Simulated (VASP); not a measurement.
# MgO in VASP: further runs, part 2 of 2

VASP 6.6.1.

## Step 4: Single point, LDA

This run uses another cell than the first one, of 118.33 Å³/atom, 0.924 times its volume.

The input, INCAR:

```
SYSTEM = MgO
PREC     = Accurate       ! precision mode
ENCUT    = 520            ! plane-wave cutoff, eV
EDIFF    = 1E-6           ! SCF threshold, eV
ISMEAR   = 0              ! smearing method
SIGMA    = 0.02           ! smearing width, eV
LREAL    = .False.        ! projectors in reciprocal space
LASPH    = .True.         ! aspherical terms in the spheres
NELM     = 120            ! most SCF steps
ALGO     = Normal         ! electronic algorithm
ISIF     = 2              ! what is computed and relaxed
LWAVE    = .False.        ! write WAVECAR
LCHARG   = .False.        ! write CHGCAR
LDIPOL   = .True.       
IDIPOL   = 3            
DIPOL    = 0.5 0.5 0.500
GGA      = CA             ! functional
NBANDS   = 11             ! bands
GGA_COMPAT= .False.      
NELMDL   = -8
```

The input, KPOINTS:

```
Automatic mesh
0
Gamma
  9 9 1
  0 0 0
```

The input, POSCAR:

```
MgO
1.0
    3.1240000000      0.0000000000      0.0000000000
   -1.5620000000      2.7054633614      0.0000000000
    0.0000000000      0.0000000000     28.0000000000
Mg O
1 1
Direct
    0.3333333333      0.6666666667      0.5178571429
    0.6666666667      0.3333333333      0.4821428571
```

Potentials or basis: VASP PAW LDA potentials, release 64 (Mg, O).

The run is started by

```console
$ cat potpaw_LDA.64/Mg/POTCAR potpaw_LDA.64/O/POTCAR > POTCAR
$ mpirun -np 1 vasp_std > vasp.out
```

OUTCAR:

```text
SYSTEM = MgO
   PREC = Accurate
   ENCUT = 520
   EDIFF = 1E-6
   ISMEAR = 0
   LREAL = .False.
   LASPH = .True.
   NELM = 120
   ISIF = 2
   GGA = CA
   NELMDL = -8

 ion  position               nearest neighbor table
   1  0.333  0.667  0.518-   2 2.06   2 2.06   2 2.06
   2  0.667  0.333  0.482-   1 2.06   1 2.06   1 2.06

  LATTYP: Found a hexagonal cell.
 ALAT       =     3.1240000000
 C/A-ratio  =     8.9628681178

  Lattice vectors:

 A1 = (   3.1240000000,   0.0000000000,   0.0000000000)
 A2 = (  -1.5620000000,   2.7054633614,   0.0000000000)
 A3 = (   0.0000000000,   0.0000000000,  28.0000000000)

Analysis of symmetry for initial positions (statically):
=====================================================================
 Subroutine PRICEL returns:
 Original cell was already a primitive cell.

 Routine SETGRP: Setting up the symmetry group for a
 hexagonal supercell.

 Subroutine GETGRP returns: Found  6 space group operations
 (whereof  6 operations were pure point group operations)
 out of a pool of 24 trial point group operations.

The static configuration has the point symmetry C_3v.

Analysis of symmetry for dynamics (positions and initial velocities):
=====================================================================
 Subroutine PRICEL returns:
 Original cell was already a primitive cell.

 Routine SETGRP: Setting up the symmetry group for a
 hexagonal supercell.

 Subroutine GETGRP returns: Found  6 space group operations
 (whereof  6 operations were pure point group operations)
 out of a pool of 24 trial point group operations.

The dynamic configuration has the point symmetry C_3v.

 Subroutine INISYM returns: Found  6 space group operations
 (whereof  6 operations are pure point group operations),
 and found     1 'primitive' translations

----------------------------------------------------------------------------------------
[... 111 lines left out ...]
 non-spin polarized calculation
 Gauss-broadening in eV      SIGMA  =   0.02
  energy-cutoff  :      520.00
  volume of cell :      236.65
 maximum number of plane-waves:      6414
 NGX is ok and might be reduce to    24
   NGX = 11   NGY = 11   NGZ =105

 number of electron       8.0000000 magnetization

 dipolmoment           0.000000      0.000000     -0.293280 electrons x Angstroem

 Free energy of the ion-electron system (eV)
  ---------------------------------------------------
  ext. energy  EPLUGINS =         0.00000000
  ---------------------------------------------------
  free energy    TOTEN  =        -9.59386875 eV

  energy without entropy =       -9.59358974  energy(sigma->0) =       -9.59372925

 E-fermi :  -5.0995     XC(G=0):  -1.6685

 val. band max:       -5.0995255583   @ k =   0.0000   0.0000   0.0000
 cond. band min:      -5.0209201673   @ k =   0.1111  -0.0000   0.0000
 fundamental gap:      0.0786053910
 Fermi energy:        -5.0995208731

 k-point     1 :       0.0000    0.0000    0.0000
  band No.  band energies     occupation
      1     -20.7003      2.00000
      2      -8.3657      2.00000
      3      -5.2461      2.00000
      4      -5.0995      1.00029
      5      -5.0995      1.00026
      6      -2.6065      0.00000
      7      -1.9276      0.00000
      8      -0.9541      0.00000
      9       0.3427      0.00000
     10       1.7472      0.00000
     11       3.0174      0.00000
[... 141 lines left out ...]
 k-point    12 :       0.3333    0.3333    0.0000
  band No.  band energies     occupation
      1     -20.1087      2.00000
      2      -6.9890      2.00000
      3      -6.8193      2.00000
      4      -6.1512      2.00000
      5      -0.9245      0.00000
      6      -0.6389      0.00000
      7       0.2113      0.00000
      8       3.7327      0.00000
      9       4.1232      0.00000
     10       4.1400      0.00000
     11       4.7558      0.00000

------------------------ aborting loop because EDIFF is reached ----------------------------------------

 vacuum level on the upper side and lower side of the slab       (xc-potential included)        -3.087         3.072

  FORCE on cell =-STRESS in cart. coord.  units (eV):
  Direction    XX          YY          ZZ          XY          YZ          ZX
  --------------------------------------------------------------------------------------
  -------------------------------------------------------------------------------------
  Total       -0.5847868     -0.5847868     -4.6805754      0.0000000      0.0000000      0.0000000
  in kB       -3.9591090     -3.9591090    -31.6883130      0.0000000      0.0000000      0.0000000
  external PRESSURE =     -13.2021770 kB  Pullay stress =       0.0000000 kB

 VOLUME and BASIS-vectors are now :
 -----------------------------------------------------------------------------
  energy-cutoff  :      520.00
  volume of cell :      236.65
      direct lattice vectors                 reciprocal lattice vectors
     3.124000000  0.000000000  0.000000000     0.320102433  0.184811226  0.000000000
    -1.562000000  2.705463361  0.000000000     0.000000000  0.369622451  0.000000000
     0.000000000  0.000000000 28.000000000     0.000000000  0.000000000  0.035714286

 POSITION                                       TOTAL-FORCE (eV/Angst)
 -----------------------------------------------------------------------------------
     -0.00000      1.80364     14.50000         0.000000      0.000000     -4.693196
      1.56200      0.90182     13.50000        -0.000000     -0.000000      4.693196
 -----------------------------------------------------------------------------------
    total drift:                               -0.000000      0.000000      0.000004

  FREE ENERGIE OF THE ION-ELECTRON SYSTEM (eV)
  ---------------------------------------------------
  free  energy   TOTEN  =        -9.5938687545 eV

  energy  without entropy=       -9.5935897380  energy(sigma->0) =       -9.59372925

 vacuum level on the upper side and lower side of the slab        -2.417         3.915
```

OSZICAR:

```text
N       E                     dE             d eps       ncg     rms          rms(c)
DAV:   1     0.582594528535E+02    0.58259E+02   -0.25273E+03   288   0.459E+02
DAV:   2    -0.469512540751E+01   -0.62955E+02   -0.56909E+02   425   0.984E+01
DAV:   3    -0.135123869468E+02   -0.88173E+01   -0.88049E+01   340   0.492E+01
[... 21 lines left out ...]
DAV:  25    -0.959385569482E+01   -0.12323E-04   -0.76733E-07   301   0.296E-03    0.121E-03
DAV:  26    -0.959386438631E+01   -0.86915E-05   -0.67864E-07   279   0.224E-03    0.493E-04
DAV:  27    -0.959386609059E+01   -0.17043E-05   -0.26534E-07   306   0.107E-03    0.945E-04
DAV:  28    -0.959386818261E+01   -0.20920E-05   -0.13024E-07   285   0.116E-03    0.423E-04
DAV:  29    -0.959386875447E+01   -0.57185E-06   -0.31787E-08   290   0.457E-04
   1 F= -.95938688E+01 E0= -.95937292E+01  d E =-.279016E-03
```

stdout:

```text
POSCAR found type information on POSCAR MgO
 POSCAR found :  2 types and       2 ions
 scaLAPACK will be used
 LDA part: xc-table for (Slater(with rela. corr.)+CA(PZ))
 , standard interpolation
 POSCAR, INCAR and KPOINTS ok, starting setup
 FFT: planning ... GRIDC
 FFT: planning ... GRID_SOFT
 FFT: planning ... GRID
 WAVECAR not read
 entering main loop
```

It took 53 s on 1 thread of Intel Xeon Platinum 8175M at 2.50GHz (Skylake/Cascade Lake), shared host; peak memory 0.26 GiB.

What came out:

| Item | Value |
| --- | --- |
| Free energy | -9.5939 eV |
| Largest force | 4.693 eV/Å |
| Band gap on the k mesh | zero (filled and empty bands touch) |

Forces in eV/Å, atoms in the order of the input:
```
Mg   0.000  0.000 -4.693
O    0.000  0.000  4.693
```

## Step 5: Single point, LDA

This run uses another cell than the first one, of 121.53 Å³/atom, 0.949 times its volume.

The input, INCAR:

```
SYSTEM = MgO
PREC = Accurate
ENCUT = 520
EDIFF = 1E-6
ISMEAR = 0
SIGMA = 0.02
LREAL = .FALSE.
LASPH = .TRUE.
NELM = 120
ALGO = Normal
ISIF = 2
LWAVE = .FALSE.
LCHARG = .FALSE.
LDIPOL = .TRUE.
IDIPOL = 3
DIPOL = 0.5 0.5 0.500
NBANDS = 11
GGA_COMPAT = .FALSE.
NELMDL = -8
```

The input, KPOINTS:

```
Automatic mesh
0
G
  9 9 1
  0 0 0
```

The input, POSCAR:

```
MgO
1.0
    3.1660000000      0.0000000000      0.0000000000
   -1.5830000000      2.7418364284      0.0000000000
    0.0000000000      0.0000000000     28.0000000000
Mg O
1 1
Direct
    0.3333333333      0.6666666667      0.5051071429
    0.6666666667      0.3333333333      0.4948928571
```

The run is started by

```console
$ cat potpaw_LDA.64/Mg/POTCAR potpaw_LDA.64/O/POTCAR > POTCAR
$ mpirun -np 1 vasp_std > vasp.out
```

Run time: 42 s. Hardware: 1 thread of Intel Xeon Platinum 8175M at 2.50GHz (Skylake/Cascade Lake), shared host; peak memory 0.27 GiB.

The run converged. Its results:

| Item | Value |
| --- | --- |
| Free energy | -11.8069 eV |
| Largest force | 1.324 eV/Å |
| Band gap on the k mesh | 2.82 eV, indirect (least direct gap 2.95 eV) |

Forces in eV/Å, atoms in the order of the input:
```
Mg   0.000  0.000 -1.324
O    0.000  0.000  1.324
```

Levels at points of the mesh, in eV from the valence-band top:
| k point | band 2 | band 3 | band 4 | band 5 | band 6 | band 7 |
| --- | --- | --- | --- | --- | --- | --- |
| (0.00, 0.00, 0.00) | -1.23 | -0.13 | -0.13 | 2.82 | 4.77 | 5.26 |

## Step 6: Overview

```tsv
cell	gap on the mesh (eV)	largest force (eV/Å)
a = 3.250, b = 3.250, c = 28.000 Å, angles 90.0, 90.0, 120.0°, 2 atoms	0.04	4.85
a = 3.124, b = 3.124, c = 28.000 Å, angles 90.0, 90.0, 120.0°, 2 atoms	none	4.69
a = 3.166, b = 3.166, c = 28.000 Å, angles 90.0, 90.0, 120.0°, 2 atoms	2.82	1.32
```

Alike in all rows: task single point; level LDA; potentials or basis VASP PAW LDA potentials, release 64 (Mg, O); no spin polarisation; k mesh 9 × 9 × 1; cutoff (eV) 520; smearing gaussian 0.02 eV.

Absolute energies hang on the potentials; compare differences alone.
